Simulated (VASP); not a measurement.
# SiRu (Pm-3m) in VASP: notebook

SiRu is run at these levels: PBE+D3(BJ), PBE+D4; tasks: single point.

Everything below comes from runs of VASP 6.6.1. Logs are shortened: lines on timing, memory, paths and dates and some standing lists are left out, and cuts for length are marked.

### Step 1. The cell of the first run

Symmetry: Pm-3m, No. 221, cubic system. The conventional cell has a = 2.908 Å, b = 2.908 Å, c = 2.908 Å, α = 90.00°, β = 90.00°, γ = 90.00°. Ru (site symmetry m-3m) has 8 Si at 2.52 Å and 6 Ru at 2.91 Å within 3.3 Å. Within 3.3 Å of Si (site symmetry m-3m) lie 8 Ru at 2.52 Å and 6 Si at 2.91 Å.

### Step 2. Single point, PBE+D3(BJ)

INCAR

```
PREC = Accurate
ENCUT = 500
EDIFF = 1E-6
ISMEAR = -1
SIGMA = 0.05
LREAL = F
LASPH = T
NELM = 120
ALGO = Normal
ISIF = 2
LWAVE = F
LCHARG = F
GGA = PE
IVDW = 12
NBANDS = 16
GGA_COMPAT = F
```

KPOINTS

```
regular mesh
0
Gamma
  9 9 9
```

POSCAR

```
SiRu
1.0
    2.9083221923      0.0000000000      0.0000000000
    0.0000000000      2.9083221923      0.0000000000
    0.0000000000      0.0000000000      2.9083221923
Ru Si
1 1
Direct
    0.0000000000      0.0000000000      0.0000000000
    0.5000000000      0.5000000000      0.5000000000
```

Potentials or basis: VASP PAW PBE potentials, release 64 (Ru_pv, Si).

The run is started by

```bash
cat potpaw_PBE.64/Ru_pv/POTCAR potpaw_PBE.64/Si/POTCAR > POTCAR
mpirun -np 1 vasp_std > vasp.out
```

OUTCAR:

```text
PREC = Accurate
   ENCUT = 500
   EDIFF = 1E-6
   ISMEAR = -1
   LREAL = F
   LASPH = T
   NELM = 120
   ISIF = 2
   GGA = PE
   IVDW = 12
 IVDW          = 12

 ion  position               nearest neighbor table
   1  0.000  0.000  0.000-   2 2.52   2 2.52   2 2.52   2 2.52   2 2.52   2 2.52   2 2.52   2 2.52

   2  0.500  0.500  0.500-   1 2.52   1 2.52   1 2.52   1 2.52   1 2.52   1 2.52   1 2.52   1 2.52

  LATTYP: Found a simple cubic cell.
 ALAT       =     2.9083221923

  Lattice vectors:

 A1 = (   2.9083221923,   0.0000000000,   0.0000000000)
 A2 = (   0.0000000000,   2.9083221923,   0.0000000000)
 A3 = (   0.0000000000,   0.0000000000,   2.9083221923)

Analysis of symmetry for initial positions (statically):
=====================================================================
 Subroutine PRICEL returns:
 Original cell was already a primitive cell.

 Routine SETGRP: Setting up the symmetry group for a
 simple cubic supercell.

 Subroutine GETGRP returns: Found 48 space group operations
 (whereof 48 operations were pure point group operations)
 out of a pool of 48 trial point group operations.

The static configuration has the point symmetry O_h .

Analysis of symmetry for dynamics (positions and initial velocities):
=====================================================================
 Subroutine PRICEL returns:
 Original cell was already a primitive cell.

 Routine SETGRP: Setting up the symmetry group for a
 simple cubic supercell.

 Subroutine GETGRP returns: Found 48 space group operations
 (whereof 48 operations were pure point group operations)
 out of a pool of 48 trial point group operations.

The dynamic configuration has the point symmetry O_h .

 Subroutine INISYM returns: Found 48 space group operations
 (whereof 48 operations are pure point group operations),
 and found     1 'primitive' translations

----------------------------------------------------------------------------------------

                                     Primitive cell

  volume of cell :      24.5996

  direct lattice vectors                    reciprocal lattice vectors
     2.908322192  0.000000000  0.000000000     0.343840859  0.000000000  0.000000000
     0.000000000  2.908322192  0.000000000     0.000000000  0.343840859  0.000000000
     0.000000000  0.000000000  2.908322192     0.000000000  0.000000000  0.343840859

  length of vectors
     2.908322192  2.908322192  2.908322192     0.343840859  0.343840859  0.343840859

  position of ions in fractional coordinates (direct lattice)
     0.000000000  0.000000000  0.000000000
     0.500000000  0.500000000  0.500000000

  ion indices of the primitive-cell ions
   primitive index   ion index
                 1           1
                 2           2

----------------------------------------------------------------------------------------

 KPOINTS: regular mesh

Automatic generation of k-mesh.
 Grid dimensions read from file:
 generate k-points for:    9    9    9

 Generating k-lattice:

  Cartesian coordinates                     Fractional coordinates (reciprocal lattice)
     0.038204540  0.000000000  0.000000000     0.111111111  0.000000000  0.000000000
     0.000000000  0.038204540  0.000000000     0.000000000  0.111111111  0.000000000
     0.000000000  0.000000000  0.038204540     0.000000000  0.000000000  0.111111111

  Length of vectors
     0.038204540  0.038204540  0.038204540

  Shift w.r.t. Gamma in fractional coordinates (k-lattice)
     0.000000000  0.000000000  0.000000000

 Subroutine IBZKPT returns following result:
 ===========================================

 Found     35 irreducible k-points:

 Following reciprocal coordinates:
            Coordinates               Weight
  0.000000  0.000000  0.000000      1.000000
  0.111111  0.000000  0.000000      6.000000
  0.222222  0.000000  0.000000      6.000000
  0.333333  0.000000  0.000000      6.000000
  0.444444  0.000000  0.000000      6.000000
  0.111111  0.111111  0.000000     12.000000
[... 16 lines left out ...]
  0.333333  0.333333  0.111111     24.000000
  0.444444  0.333333  0.111111     48.000000
 [... further k-points ...]
   k-points           NKPTS =     35   k-points in BZ     NKDIM =     35   number of bands    NBANDS=     16
   number of dos      NEDOS =    301   number of ions     NIONS =      2
   total plane-waves  NPLWV =  13824
   dimension x,y,z NGX =    24 NGY =   24 NGZ =   24
   dimension x,y,z NGXF=    48 NGYF=   48 NGZF=   48
   ions per type =               1   1
   NGX,Y,Z   is equivalent  to a cutoff of  13.72, 13.72, 13.72 a.u.
   NGXF,Y,Z  is equivalent  to a cutoff of  27.44, 27.44, 27.44 a.u.
 SYSTEM =  unknown system
   PREC   = accura    normal or accurate (medium, high low for compatibility)
   ISTART =      0    job   : 0-new  1-cont  2-samecut
   ICHARG =      2    charge: 1-file 2-atom 10-const
   ISPIN  =      1    spin polarized calculation?
   LNONCOLLINEAR =      F non collinear calculations
   LSORBIT =      F    spin-orbit coupling
   LASPH  =      T    aspherical Exc in radial PAW
   ENCUT  =  500.0 eV  36.75 Ry    6.06 a.u.   5.30  5.30  5.30*2*pi/ulx,y,z
   NELM   =    120;   NELMIN=  2; NELMDL= -5     # of ELM steps
   EDIFF  = 0.1E-05   stopping-criterion for ELM
   LREAL  =      F    real-space projection
   EDIFFG = 0.1E-04   stopping-criterion for IOM
   NSW    =      0    number of steps for IOM
   IBRION =     -1    ionic relax: 0-MD 1-quasi-New 2-CG
   NFREE  =      0    steps in history (QN), initial steepest desc. (CG)
   ISIF   =      2    stress and relaxation
   ISYM   =      2    0-nonsym 1-usesym 2-fastsym
   POTIM  = 0.5000    time-step for ionic-motion
   TEBEG  =    0.0;   TEEND  =   0.0 temperature during run
   PSTRESS=    0.0 pullay stress
   NELECT =      18.0000    total number of electrons
   NUPDOWN=      -1.0000    fix difference up-down
   EMIN   =  10.00;   EMAX   =-10.00  energy-range for DOS
   EFERMI =   0.00;   METHOD = LEGACY
   ISMEAR =    -1;   SIGMA  =   0.05  broadening in eV -4-tet -1-fermi 0-gaus
   EFERMI_NEDOS =   21; number of points for ismear=-14 and -15
   IALGO  =     38    algorithm
   IMIX   =      4    mixing-type and parameters
     AMIX     =   0.40;   BMIX     =  1.00
     AMIX_MAG =   1.60;   BMIX_MAG =  1.00
  volume/ion in A,a.u.               =      12.30        83.00
  Fermi-wavevector in a.u.,A,eV,Ry     =   1.475219  2.787760 29.609964  2.176271
  Thomas-Fermi vector in A             =   2.589895
   LORBIT       =      0    0 simple, 1 ext, 2 COOP (PROOUT), +10 PAW based schemes
   GGA     = PE    functional components
   LHFCALC =     F    Hartree Fock is set to
   AEXX    =    0.0000 exact exchange contribution
   IVDW    =    12    specifies the selected vdW correction
   LEPSILON=     F    determine dielectric tensor
   LRPA    =     F    only Hartree local field effects (RPA)
 non-spin polarized calculation
  energy-cutoff  :      500.00
  volume of cell :       24.60
 maximum number of plane-waves:       638
 NGX is ok and might be reduce to    24
   NGX = 11   NGY = 11   NGZ = 11

 number of electron      18.0000002 magnetization

 Free energy of the ion-electron system (eV)
  ---------------------------------------------------
  ext. energy  EPLUGINS =         0.00000000
  ---------------------------------------------------
  free energy    TOTEN  =       -15.88538858 eV

  energy without entropy =      -15.88230837  energy(sigma->0) =      -15.88384848

 E-fermi :  13.6511     XC(G=0): -13.2905

 val. band max:       13.6126387431   @ k =   0.4444   0.4444   0.3333
 cond. band min:      13.8086073717   @ k =   0.4444   0.4444   0.4444
 fundamental gap:      0.1959686286
 Fermi energy:        13.6510847611

 k-point     1 :       0.0000    0.0000    0.0000
  band No.  band energies     occupation
      1     -29.3045      2.00000
      2     -29.3045      2.00000
      3     -29.3045      2.00000
      4       0.3080      2.00000
      5       8.3788      2.00000
      6       8.3788      2.00000
[... 8 lines left out ...]
     15      24.5574      0.00000
     16      25.2993      0.00000

 k-point     2 :       0.1111    0.0000    0.0000
  band No.  band energies     occupation
      1     -29.3390      2.00000
      2     -29.3014      2.00000
      3     -29.3014      2.00000
      4       0.5511      2.00000
      5       8.3900      2.00000
      6       8.4784      2.00000
[... 8 lines left out ...]
     15      24.5609      0.00000
     16      26.1637      0.00000

 k-point     3 :       0.2222    0.0000    0.0000
  band No.  band energies     occupation
      1     -29.4256      2.00000
      2     -29.2937      2.00000
      3     -29.2937      2.00000
      4       1.2557      2.00000
      5       8.1323      2.00000
      6       8.7475      2.00000
[... 8 lines left out ...]
     15      24.5640      0.00000
     16      28.4235      0.00000

 k-point     4 :       0.3333    0.0000    0.0000
  band No.  band energies     occupation
      1     -29.5228      2.00000
      2     -29.2849      2.00000
      3     -29.2849      2.00000
      4       2.3533      2.00000
      5       7.1224      2.00000
      6       9.0900      2.00000
[... 8 lines left out ...]
     15      24.5646      0.00000
     16      26.0492      0.00000

 k-point     5 :       0.4444    0.0000    0.0000
  band No.  band energies     occupation
      1     -29.5856      2.00000
      2     -29.2792      2.00000
      3     -29.2792      2.00000
      4       3.6902      2.00000
      5       5.6515      2.00000
      6       9.3409      2.00000
[... 8 lines left out ...]
     15      23.8595      0.00000
     16      24.2383      0.00000

 k-point     6 :       0.1111    0.1111    0.0000
  band No.  band energies     occupation
      1     -29.3374      2.00000
      2     -29.3340      2.00000
      3     -29.2984      2.00000
      4       0.7876      2.00000
      5       8.4820      2.00000
      6       8.5124      2.00000
[... 8 lines left out ...]
     15      24.5612      0.00000
     16      26.7536      0.00000

 k-point     7 :       0.2222    0.1111    0.0000
  band No.  band energies     occupation
      1     -29.4219      2.00000
      2     -29.3274      2.00000
      3     -29.2907      2.00000
      4       1.4712      2.00000
      5       8.2482      2.00000
      6       8.7714      2.00000
[... 8 lines left out ...]
     15      24.8046      0.00000
     16      27.4653      0.00000

 k-point     8 :       0.3333    0.1111    0.0000
  band No.  band energies     occupation
      1     -29.5186      2.00000
      2     -29.3181      2.00000
      3     -29.2819      2.00000
      4       2.5265      2.00000
      5       7.2309      2.00000
      6       9.1322      2.00000
[... 8 lines left out ...]
     15      25.0673      0.00000
     16      25.3333      0.00000

 k-point     9 :       0.4444    0.1111    0.0000
  band No.  band energies     occupation
      1     -29.5810      2.00000
      2     -29.3120      2.00000
      3     -29.2762      2.00000
      4       3.7688      2.00000
      5       5.8468      2.00000
      6       9.4534      2.00000
[... 8 lines left out ...]
     15      24.1404      0.00000
     16      24.5623      0.00000
[... 172 lines left out ...]
 k-point    19 :       0.4444    0.1111    0.1111
  band No.  band energies     occupation
      1     -29.5764      2.00000
      2     -29.3101      2.00000
      3     -29.3077      2.00000
      4       3.8490      2.00000
      5       6.0521      2.00000
      6       9.4296      2.00000
[... 8 lines left out ...]
     15      24.2881      0.00000
     16      24.5628      0.00000

 k-point    20 :       0.2222    0.2222    0.1111
  band No.  band energies     occupation
      1     -29.4126      2.00000
      2     -29.4049      2.00000
      3     -29.3161      2.00000
      4       2.2725      2.00000
      5       8.4834      2.00000
      6       8.7434      2.00000
[... 8 lines left out ...]
     15      25.1216      0.00000
     16      26.0199      0.00000

 k-point    21 :       0.3333    0.2222    0.1111
  band No.  band energies     occupation
      1     -29.5037      2.00000
      2     -29.3979      2.00000
      3     -29.3069      2.00000
      4       3.1431      2.00000
      5       7.6249      2.00000
      6       8.9218      2.00000
[... 8 lines left out ...]
     15      24.5641      0.00000
     16      25.6237      0.00000

 k-point    22 :       0.4444    0.2222    0.1111
  band No.  band energies     occupation
      1     -29.5648      2.00000
      2     -29.3910      2.00000
      3     -29.3009      2.00000
      4       4.0211      2.00000
      5       6.6330      2.00000
      6       8.9978      2.00000
[... 8 lines left out ...]
     15      24.4529      0.00000
     16      24.5634      0.00000

 k-point    23 :       0.3333    0.3333    0.1111
  band No.  band energies     occupation
      1     -29.4942      2.00000
      2     -29.4884      2.00000
      3     -29.2978      2.00000
      4       3.7201      2.00000
      5       7.6423      2.00000
      6       8.7454      2.00000
[... 8 lines left out ...]
     15      24.9238      0.00000
     16      25.8278      0.00000

 k-point    24 :       0.4444    0.3333    0.1111
  band No.  band energies     occupation
      1     -29.5516      2.00000
      2     -29.4833      2.00000
      3     -29.2919      2.00000
      4       4.1606      2.00000
      5       7.4477      2.00000
      6       8.7013      2.00000
[... 8 lines left out ...]
     15      24.6277      0.00000
     16      25.5019      0.00000

 [... further k-points ...]

------------------------ aborting loop because EDIFF is reached ----------------------------------------

 Edisp (eV)   -1.18491

 E8    (eV) :    -0.5152

  FORCE on cell =-STRESS in cart. coord.  units (eV):
  Direction    XX          YY          ZZ          XY          YZ          ZX
  --------------------------------------------------------------------------------------
  -------------------------------------------------------------------------------------
  Total       0.00672     0.00672     0.00672     0.00000     0.00000    -0.00000
  in kB       0.43781     0.43781     0.43781     0.00000     0.00000    -0.00000
  external pressure =        0.44 kB  Pullay stress =        0.00 kB

 VOLUME and BASIS-vectors are now :
 -----------------------------------------------------------------------------
  energy-cutoff  :      500.00
  volume of cell :       24.60
      direct lattice vectors                 reciprocal lattice vectors
     2.908322192  0.000000000  0.000000000     0.343840859  0.000000000  0.000000000
     0.000000000  2.908322192  0.000000000     0.000000000  0.343840859  0.000000000
     0.000000000  0.000000000  2.908322192     0.000000000  0.000000000  0.343840859

 POSITION                                       TOTAL-FORCE (eV/Angst)
 -----------------------------------------------------------------------------------
      0.00000      0.00000      0.00000         0.000000      0.000000      0.000000
      1.45416      1.45416      1.45416         0.000000      0.000000      0.000000
 -----------------------------------------------------------------------------------
    total drift:                                0.000000      0.000000      0.000000

  FREE ENERGIE OF THE ION-ELECTRON SYSTEM (eV)
  ---------------------------------------------------
  free  energy   TOTEN  =       -17.0702993554 eV

  energy  without entropy=      -17.0672191403  energy(sigma->0) =      -17.06875925
```

Wall time 24 s (1 thread of Intel Xeon 8259CL, shared host); peak memory 0.15 GiB.

What came out:

| Item | Value |
| --- | --- |
| Free energy | -17.0703 eV |
| Pressure | 0.0 GPa |
| Band gap on the k mesh | zero (band 9 reaches 13.81 eV, above the bottom of band 10 at 13.49 eV) |
| Dispersion energy per atom | -0.592 eV |

Caveat: pairwise dispersion overbinds metals, which lowers pressure and volume.

### Step 3. Single point, PBE+D4

This run uses another cell than the first one, of 12.35 Å³/atom, 1.004 times its volume.

INCAR

```
PREC     = Accurate       # precision mode
ENCUT    = 500            # plane-wave cutoff, eV
EDIFF    = 1E-6           # SCF threshold, eV
ISMEAR   = -1             # smearing method
SIGMA    = 0.05           # smearing width, eV
LREAL    = False          # projectors in reciprocal space
LASPH    = True           # aspherical terms in the spheres
NELM     = 120            # most SCF steps
ALGO     = Normal         # electronic algorithm
ISIF     = 2              # what is computed and relaxed
LWAVE    = False          # write WAVECAR
LCHARG   = False          # write CHGCAR
GGA      = PE             # functional
IVDW     = 13             # dispersion correction
NBANDS   = 16             # bands
GGA_COMPAT= False
```

KPOINTS

```
Automatic mesh
0
Gamma
  9 9 9
```

POSCAR

```
SiRu
1.0
    2.9125270676      0.0000000000      0.0000000000
    0.0000000000      2.9125270676      0.0000000000
    0.0000000000      0.0000000000      2.9125270676
Ru Si
1 1
Direct
    0.0000000000      0.0000000000      0.0000000000
    0.5000000000      0.5000000000      0.5000000000
```

Potentials or basis: VASP PAW PBE potentials, release 64 (Ru_pv, Si).

The run is started by

```bash
cat potpaw_PBE.64/Ru_pv/POTCAR potpaw_PBE.64/Si/POTCAR > POTCAR
mpirun -np 1 vasp_std > vasp.out
```

It took 26 s on 1 thread of Intel Xeon 8259CL, shared host; peak memory 0.14 GiB.

Results (log left out):

```yaml
Free_energy: -16.9902 eV
Pressure: 0.0 GPa
Band_gap_on_the_k_mesh: zero (band 9 reaches 13.73 eV, above the bottom of band 10 at 13.42 eV)
Dispersion_energy_per_atom: -0.550 eV
```

Levels at points of the mesh, in eV from the Fermi level:
```csv
k point,band 5,band 6,band 7,band 8,band 9,band 10,band 11,band 12,band 13,band 14
"(0.00, 0.00, 0.00)",-5.24,-5.24,-0.98,-0.98,-0.98,2.59,2.59,2.59,9.37,9.37
```

Caveat: pairwise dispersion overbinds metals, which lowers pressure and volume.
